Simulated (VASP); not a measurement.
Set up this calculation in VASP 6.6.1, as the native input.

| Item | Value |
| --- | --- |
| Task | single point |
| Functional | PBEsol |
| Dispersion | D3(BJ) |
| Potentials or basis | VASP PAW PBE potentials, release 64 (As) |
| Cutoff | 400 eV |
| k mesh | 12 × 12 × 1 |
| Occupations | gaussian, width 0.04 eV |
| Spin | no spin polarisation |
| Dipole correction | yes |
| Further INCAR settings | ALGO = Normal; EDIFF = 1e-06; NBANDS = 12; NELMDL = -8 |

The structure of As lies in POSCAR:

```
As
1.0
    3.4842955108      0.0000000000      0.0000000000
   -1.7421477554      3.0174884267      0.0000000000
    0.0000000000      0.0000000000     23.2400000000
As
2
Direct
    0.6666666667      0.3333333333      0.6302453530
    0.3333333333      0.6666666667      0.6907330675
```

One way to write it, as run:

INCAR

```
SYSTEM = As
PREC = Accurate ; ENCUT = 400
EDIFF = 1E-6 ; ISMEAR = 0
SIGMA = 0.04 ; LREAL = .False.
LASPH = .True. ; NELM = 120
ALGO = Normal ; ISIF = 2
LWAVE = .False. ; LCHARG = .False.
LDIPOL = .True. ; IDIPOL = 3
DIPOL = 0.5 0.5 0.660 ; GGA = PS
IVDW = 12 ; NBANDS = 12
GGA_COMPAT = .False. ; NELMDL = -8
```

KPOINTS

```
Automatic mesh
0
Gamma
  12 12 1
  0 0 0
```

Potentials or basis: VASP PAW PBE potentials, release 64 (As).

Launch:

```bash
$ cat potpaw_PBE.64/As/POTCAR > POTCAR
$ mpirun -np 1 vasp_std > vasp.out
```

Results of the run:

* Largest force: 0.120 eV/Å
* Band gap on the k mesh: 1.29 eV (least direct gap 2.24 eV)
* Dispersion energy per atom: -0.166 eV

Caveat: the PAW data sets were made with another functional, which shifts forces and pressure a little.

Wall time 94 s on 1 thread of Intel Xeon 8481C (shared host), peak memory 0.28 GiB.
